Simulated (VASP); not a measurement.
The system is SiO2.

```
Si O
1.0
     4.23317    0.00000    0.00000
     0.00000    4.23317    0.00000
     0.00000    0.00000    2.69349
Si O
2 4
Direct
  0.00216 0.01336 0.97942
  0.49694 0.51480 0.48611
  0.79404 0.18050 0.46656
  0.29946 0.30062 0.99435
  0.20490 0.80014 0.48090
  0.67536 0.69649 0.97252
```

This cell differs from its parent crystal: atoms moved at random.

| Property | Result |
| --- | --- |
| Program | VASP 6.6.1 |
| Task | relaxation of the atoms |
| Functional | PBE |
| Potentials or basis | VASP PAW PBE potentials, release 64 (Si, O) |
| Cutoff | 640 eV |
| k mesh | 5 × 5 × 8 |
| Occupations | gaussian, width 0.03 eV |
| Spin | no spin polarisation |

At the start: pressure 1.6 GPa; volume 8.04 Å³/atom.

**Question.** Where does the relaxation end?

**Answer.** Over 20 steps the energy falls by 49.9 meV/atom; space group Pm (No. 6, to 0.1 Å) before, P4_2/mnm (No. 136, to 0.1 Å).

The path:
```tsv
step	energy change (eV)	largest force (eV/Å)	pressure (GPa)
1	0.0000	2.6747	1.55
2	-0.1076	2.4144	1.56
3	-0.2458	1.0729	-0.15
4	-0.2910	0.5442	0.01
5	-0.2951	0.2737	-0.12
6	-0.2983	0.1260	-0.55
7	-0.2985	0.0823	-0.48
8	-0.2989	0.0596	-0.54
9	-0.2989	0.0451	-0.53
10	-0.2991	0.0213	-0.49
11	-0.2991	0.0209	-0.49
12	-0.2991	0.0186	-0.48
13	-0.2991	0.0262	-0.46
14	-0.2992	0.0207	-0.46
15	-0.2992	0.0185	-0.47
16	-0.2992	0.0085	-0.49
17	-0.2992	0.0101	-0.50
18	-0.2992	0.0034	-0.49
19	-0.2992	0.0025	-0.48
20	-0.2992	0.0015	-0.48
```

Final structure:
```xyz
6
Lattice="4.2332 0.0000 0.0000 0.0000 4.2332 0.0000 0.0000 0.0000 2.6935" Properties=species:S:1:pos:R:3 pbc="T T T"
Si    4.2141    0.0042    2.6396
Si    2.0974    2.1208    1.2928
O     3.3962    0.8219    1.2929
O     1.2796    1.3030    2.6395
O     0.7987    3.4196    1.2928
O     2.9153    2.9385    2.6395
```

Caveat: the cell differs from its parent crystal (atoms moved at random).

Timing: the PBE relaxation behind this (6 atoms in its input) took 2.1 min of wall time on 4 MPI ranks of Intel Xeon 6975P-C (Granite Rapids). Launch command: `mpirun -np 4 vasp_std > vasp.out`. The host was shared, so the time is rough.
